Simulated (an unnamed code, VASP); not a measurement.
## TiO2 in VASP and in the unnamed code

```
CELL_PARAMETERS angstrom
-1.87705 1.87705 4.49770
1.87705 -1.87705 4.49770
1.87705 1.87705 -4.49770
ATOMIC_POSITIONS crystal
Ti 0.00000 0.00000 0.00000
Ti 0.75000 0.25000 0.50000
O 0.20527 0.20527 0.00000
O 0.95527 0.45527 0.50000
O 0.54473 0.04473 0.50000
O 0.79473 0.79473 0.00000
```

Alike in both runs: task single point; functional PBE; k mesh 8 × 8 × 8; occupations gaussian, width 0.05 eV; no spin polarisation; Hubbard terms Ti d U = 4.0 eV.

```csv
,VASP,unnamed code
version,VASP 6.6.1,unnamed code
potentials or method,"VASP PAW PBE potentials, release 64 (Ti_sv, O)","scalar-relativistic, plane waves, PAW"
plane-wave cutoff (eV),600,520
valence electrons in the cell,48,48
```

The unnamed code gave:

| Property | Result |
| --- | --- |
| gap on the k mesh at the Fermi level (eV) | 3.00 |
| least direct gap on the mesh (eV) | 3.23 |
| rms of the force components (eV/Å) | 1.070 |

Problem. Which values does VASP return?

Solution. gap on the k mesh at the Fermi level (eV): 2.99; least direct gap on the mesh (eV): 3.23; rms of the force components (eV/Å): 1.210.

The programs project onto different local orbitals, so the same U acts differently, and such runs can settle in different states. Atom by atom the forces differ by 0.140 eV/Å (rms over components).

Run times:

|  | VASP | unnamed code |
| --- | --- | --- |
| wall time | not given | 20 s |
| run on | 1 core | 2 threads |
| processor | virtual AMD Turin | Intel Xeon at 2.5 GHz (Skylake/Cascade Lake) |
| launch command | `mpirun -np 1 vasp_std > vasp.out` | `dft run input.yaml --threads 2 --pin off --max-ram 4096MiB --backend cpu --events-out ev --progress --plain --runs-dir out` |

Each time is that of a single run on a shared host, so it is rough. A time includes anything else that the run computed. The unnamed code was a development build.
